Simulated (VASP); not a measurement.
BP:

```
CELL_PARAMETERS angstrom
0.00000 2.26832 2.26832
2.26832 0.00000 2.26832
2.26832 2.26832 0.00000
ATOMIC_POSITIONS crystal
B 0.00000 0.00000 0.00000
P 0.25000 0.25000 0.25000
```

Base run:

| Quantity | Value |
| --- | --- |
| Program | VASP 6.6.1 |
| Functional | PBE |
| Potentials or basis | VASP PAW PBE potentials, release 64 (B, P) |
| Cutoff | 500 eV |
| k mesh | 6 × 6 × 6 |
| Occupations | gaussian, width 0.01 eV |
| Spin | no spin polarisation |

Its results: band gap on the k mesh 1.33 eV (least direct gap 3.40 eV); pressure 1.2 GPa.

Question: The run is repeated on the same cell with these changes: k mesh from 6 × 6 × 6 to 4 × 4 × 4. What comes out?

Answer: Band gap on the k mesh 1.31 eV (least direct gap 3.38 eV); pressure 2.2 GPa.

Caveats: some runs use coarse meshes.

A k mesh can miss the band edges.

Of two timed runs behind this (PBE single point; inputs of 2 atoms), the shorter took 1.7 s of wall time and the longer 4 s, on one MPI rank of Intel Xeon 8481C. Launch command: `mpirun -np 1 vasp_std > vasp.out`. The hosts were shared with other jobs.
